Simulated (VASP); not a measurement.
A run of VASP 6.6.1 is set up as follows.

File INCAR:

```
ALGO = Normal
EDIFF = 1E-8
ENCUT = 600
GGA_COMPAT = False
IBRION = 8
ISIF = 2
ISMEAR = 0
LASPH = True
LCHARG = False
LEPSILON = True
LREAL = False
LWAVE = False
NBANDS = 18
NELM = 120
NSW = 1
PREC = Accurate
SIGMA = 0.01
```

The input KPOINTS:

```
k-points
0
Gamma
  6 6 6
```

File POSCAR:

```
HfO2
1.0
    0.0000000000      2.5008945350      2.5008945350
    2.5008945350      0.0000000000      2.5008945350
    2.5008945350      2.5008945350      0.0000000000
Hf O
1 2
Direct
    0.0000000000      0.0000000000      0.0000000000
    0.7500000000      0.7500000000      0.7500000000
    0.2500000000      0.2500000000      0.2500000000
```

Potentials or basis: VASP PAW LDA potentials, release 64 (Hf_pv, O).

Launch:

```console
$ cat potpaw_LDA.64/Hf_pv/POTCAR potpaw_LDA.64/O/POTCAR > POTCAR
$ mpirun -np 1 vasp_std > vasp.out
```

(1) Predict the electronic dielectric tensor (diagonal).

(2) What does it give for the Born charges (mean of the diagonal)?

(3) Predict the highest phonon frequency at Γ, LO-TO splitting left out.

Results:

(1) 5.34.

(2) Hf +5.55; O -2.78 e.

(3) 594 cm⁻¹.

Caveat: the k points lie up to 0.36 Å⁻¹ apart; the cell stands under pressure or tension, which shifts response properties.

The LDA phonon run behind this needed 4.3 min of wall time on one MPI rank of Intel Xeon (Emerald Rapids). The host was shared with other jobs.
